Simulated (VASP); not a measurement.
# ZrWSe3 (F-43m) in VASP: single point with PBE

Aim: the single point of ZrWSe3 with PBE.

All numbers are computed with VASP 6.6.1; they aren't measurements. Logs are shortened: lines on timing, memory, paths and dates and some standing lists are left out, and cuts for length are marked.

## Step 1: The cell of the first run

It takes space group F-43m (No. 216, cubic). Conventional cell: a = 9.947 Å, b = 9.947 Å, c = 9.947 Å, α = 90.00°, β = 90.00°, γ = 90.00°. Within 3.4 Å of Zr (site symmetry -43m) lie 6 Se at 2.54 Å. Zr (site symmetry -43m) has 12 Se at 3.52 Å and 4 Zr at 4.31 Å and 4 W at 4.31 Å within 4.6 Å. Within 3.2 Å of W (site symmetry -43m) lie 6 Se at 2.43 Å. Within 4.6 Å of W (site symmetry -43m) lie 12 Se at 3.52 Å and 4 Zr at 4.31 Å and 4 W at 4.31 Å. Within 3.2 Å of Se (site symmetry 2mm) lie 1 W at 2.43 Å and 1 Zr at 2.54 Å.

The cell was generated, and may not be a known phase.

## Step 2: Single point, PBE

Contents of INCAR:

```
  ALGO = Normal
  EDIFF = 1E-6
  ENCUT = 500
  GGA = PE
  GGA_COMPAT = False
  ISIF = 2
  ISMEAR = 0
  LASPH = True
  LCHARG = False
  LREAL = False
  LWAVE = False
  NBANDS = 55
  NELM = 120
  PREC = Accurate
  SIGMA = 0.15
```

Contents of KPOINTS:

```
k-points
0
Gamma
  2 2 2
```

Contents of POSCAR:

```
ZrWSe3
1.0
    0.0000000000      4.9737478223      4.9737478223
    4.9737478223      0.0000000000      4.9737478223
    4.9737478223      4.9737478223      0.0000000000
Zr W Se
2 2 6
Direct
    0.2500000000      0.2500000000      0.2500000000
    0.0000000000      0.0000000000      0.0000000000
    0.7500000000      0.7500000000      0.7500000000
    0.5000000000      0.5000000000      0.5000000000
    0.9941792551      0.5058207449      0.5058207449
    0.5058207449      0.9941792551      0.9941792551
    0.5058207449      0.9941792551      0.5058207449
    0.9941792551      0.5058207449      0.9941792551
    0.5058207449      0.5058207449      0.9941792551
    0.9941792551      0.9941792551      0.5058207449
```

Potentials or basis: VASP PAW PBE potentials, release 64 (Zr_sv, W_sv, Se).

Command:

```console
$ cat potpaw_PBE.64/Zr_sv/POTCAR potpaw_PBE.64/W_sv/POTCAR potpaw_PBE.64/Se/POTCAR > POTCAR
$ mpirun -np 1 vasp_std > vasp.out
```

OUTCAR:

```text
EDIFF = 1E-6
   ENCUT = 500
   GGA = PE
   ISIF = 2
   ISMEAR = 0
   LASPH = True
   LREAL = False
   NELM = 120
   PREC = Accurate

 ion  position               nearest neighbor table
   1  0.250  0.250  0.250-   5 2.54   6 2.54   7 2.54   8 2.54   9 2.54  10 2.54
   2  0.000  0.000  0.000-
   3  0.750  0.750  0.750-   5 2.43   6 2.43   7 2.43   8 2.43   9 2.43  10 2.43
   4  0.500  0.500  0.500-
   5  0.994  0.506  0.506-   3 2.43   1 2.54
   6  0.506  0.994  0.994-   3 2.43   1 2.54
   7  0.506  0.994  0.506-   3 2.43   1 2.54
   8  0.994  0.506  0.994-   3 2.43   1 2.54
   9  0.506  0.506  0.994-   3 2.43   1 2.54
  10  0.994  0.994  0.506-   3 2.43   1 2.54

  LATTYP: Found a face centered cubic cell.
 ALAT       =     9.9474956446

  Lattice vectors:

 A1 = (   0.0000000000,   4.9737478223,   4.9737478223)
 A2 = (   4.9737478223,   0.0000000000,   4.9737478223)
 A3 = (   4.9737478223,   4.9737478223,   0.0000000000)

Analysis of symmetry for initial positions (statically):
=====================================================================
 Subroutine PRICEL returns:
 Original cell was already a primitive cell.

 Routine SETGRP: Setting up the symmetry group for a
 face centered cubic supercell.

 Subroutine GETGRP returns: Found 24 space group operations
 (whereof 24 operations were pure point group operations)
 out of a pool of 48 trial point group operations.

The static configuration has the point symmetry T_d .

Analysis of symmetry for dynamics (positions and initial velocities):
=====================================================================
 Subroutine PRICEL returns:
 Original cell was already a primitive cell.

 Routine SETGRP: Setting up the symmetry group for a
 face centered cubic supercell.

 Subroutine GETGRP returns: Found 24 space group operations
 (whereof 24 operations were pure point group operations)
 out of a pool of 48 trial point group operations.

The dynamic configuration has the point symmetry T_d .

 Subroutine INISYM returns: Found 24 space group operations
 (whereof 24 operations are pure point group operations),
 and found     1 'primitive' translations

----------------------------------------------------------------------------------------

[... 91 lines left out ...]
   NFREE  =      0    steps in history (QN), initial steepest desc. (CG)
   ISIF   =      2    stress and relaxation
   ISYM   =      2    0-nonsym 1-usesym 2-fastsym
   POTIM  = 0.5000    time-step for ionic-motion
   TEBEG  =    0.0;   TEEND  =   0.0 temperature during run
   PSTRESS=    0.0 pullay stress
   NELECT =      88.0000    total number of electrons
   NUPDOWN=      -1.0000    fix difference up-down
   EMIN   =  10.00;   EMAX   =-10.00  energy-range for DOS
   EFERMI =   0.00;   METHOD = LEGACY
   ISMEAR =     0;   SIGMA  =   0.15  broadening in eV -4-tet -1-fermi 0-gaus
   EFERMI_NEDOS =   21; number of points for ismear=-14 and -15
   IALGO  =     38    algorithm
   IMIX   =      4    mixing-type and parameters
     AMIX     =   0.40;   BMIX     =  1.00
     AMIX_MAG =   1.60;   BMIX_MAG =  1.00
  volume/ion in A,a.u.               =      24.61       166.06
  Fermi-wavevector in a.u.,A,eV,Ry     =   1.162007  2.195874 18.371396  1.350260
  Thomas-Fermi vector in A             =   2.298573
   LORBIT       =      0    0 simple, 1 ext, 2 COOP (PROOUT), +10 PAW based schemes
   GGA     = PE    functional components
   LHFCALC =     F    Hartree Fock is set to
   AEXX    =    0.0000 exact exchange contribution
   IVDW    =     0    specifies the selected vdW correction
   LEPSILON=     F    determine dielectric tensor
   LRPA    =     F    only Hartree local field effects (RPA)
 non-spin polarized calculation
 Gauss-broadening in eV      SIGMA  =   0.15
  energy-cutoff  :      500.00
  volume of cell :      246.08
 maximum number of plane-waves:      6266
 NGX is ok and might be reduce to    54

 number of electron      88.0000007 magnetization

 Free energy of the ion-electron system (eV)
  ---------------------------------------------------
  ext. energy  EPLUGINS =         0.00000000
  ---------------------------------------------------
  free energy    TOTEN  =       -58.13505275 eV

  energy without entropy =      -57.87716390  energy(sigma->0) =      -58.00610832

 E-fermi :   5.3104     XC(G=0): -10.0240

 val. band max:        5.3074121224   @ k =   0.5000   0.0000   0.0000
 cond. band min:       5.3108295199   @ k =   0.0000   0.0000   0.0000
 fundamental gap:      0.0034173975
 Fermi energy:         5.3104298513

 k-point     1 :       0.0000    0.0000    0.0000
  band No.  band energies     occupation
      1     -69.3960      2.00000
      2     -69.1354      2.00000
      3     -45.6602      2.00000
      4     -44.3236      2.00000
      5     -33.4859      2.00000
      6     -33.4859      2.00000
[... 163 lines left out ...]
     54       7.1538      0.00000
     55       7.1538      0.00000

------------------------ aborting loop because EDIFF is reached ----------------------------------------

  FORCE on cell =-STRESS in cart. coord.  units (eV):
  Direction    XX          YY          ZZ          XY          YZ          ZX
  --------------------------------------------------------------------------------------
  -------------------------------------------------------------------------------------
  Total        0.0054709      0.0054709      0.0054709      0.0000000      0.0000000      0.0000000
  in kB        0.0356198      0.0356198      0.0356198      0.0000000      0.0000000      0.0000000
  external PRESSURE =       0.0356198 kB  Pullay stress =       0.0000000 kB

 VOLUME and BASIS-vectors are now :
 -----------------------------------------------------------------------------
  energy-cutoff  :      500.00
  volume of cell :      246.08
      direct lattice vectors                 reciprocal lattice vectors
     0.000000000  4.973747822  4.973747822    -0.100527815  0.100527815  0.100527815
     4.973747822  0.000000000  4.973747822     0.100527815 -0.100527815  0.100527815
     4.973747822  4.973747822  0.000000000     0.100527815  0.100527815 -0.100527815

 POSITION                                       TOTAL-FORCE (eV/Angst)
 -----------------------------------------------------------------------------------
      2.48687      2.48687      2.48687        -0.000000      0.000000      0.000000
      0.00000      0.00000      0.00000        -0.000000      0.000000      0.000000
      7.46062      7.46062      7.46062        -0.000000      0.000000      0.000000
      4.97375      4.97375      4.97375        -0.000000      0.000000      0.000000
      5.03165      7.46062      7.46062         0.033507      0.000000      0.000000
      9.88959      7.46062      7.46062        -0.033507      0.000000      0.000000
      7.46062      5.03165      7.46062         0.000000      0.033507      0.000000
      7.46062      9.88959      7.46062         0.000000     -0.033507      0.000000
      7.46062      7.46062      5.03165         0.000000      0.000000      0.033507
      7.46062      7.46062      9.88959         0.000000      0.000000     -0.033507
 -----------------------------------------------------------------------------------
    total drift:                                0.000000      0.000000      0.000000

  FREE ENERGIE OF THE ION-ELECTRON SYSTEM (eV)
  ---------------------------------------------------
  free  energy   TOTEN  =       -58.1350527454 eV

  energy  without entropy=      -57.8771639009  energy(sigma->0) =      -58.00610832
```

stdout:

```text
POSCAR found type information on POSCAR ZrW Se
 POSCAR found :  3 types and      10 ions
 scaLAPACK will be used
 LDA part: xc-table for (Slater+PW92), standard interpolation
 POSCAR, INCAR and KPOINTS ok, starting setup
 FFT: planning ... GRIDC
 FFT: planning ... GRID_SOFT
 FFT: planning ... GRID
 WAVECAR not read
 entering main loop
```

Wall time 1.8 min (1 thread of Intel Xeon 8481C, shared host); peak memory 0.4 GiB.

What came out:

```
Free energy            : -58.1351 eV
Pressure               : 0.0 GPa
Largest force          : 0.034 eV/Å
Band gap on the k mesh : zero (bands 44 and 45 overlap by 0.32 eV)
```

Forces on the atoms (eV/Å):
```
Zr   0.000  0.000  0.000
Zr   0.000  0.000  0.000
W    0.000  0.000  0.000
W    0.000  0.000  0.000
Se   0.034  0.000  0.000
Se  -0.034  0.000  0.000
Se   0.000  0.034  0.000
Se   0.000 -0.034  0.000
Se   0.000  0.000  0.034
Se   0.000  0.000 -0.034
```

Caveat: the k points lie up to 0.55 Å⁻¹ apart; spin-orbit coupling is left out, which moves the levels of the heavy elements.
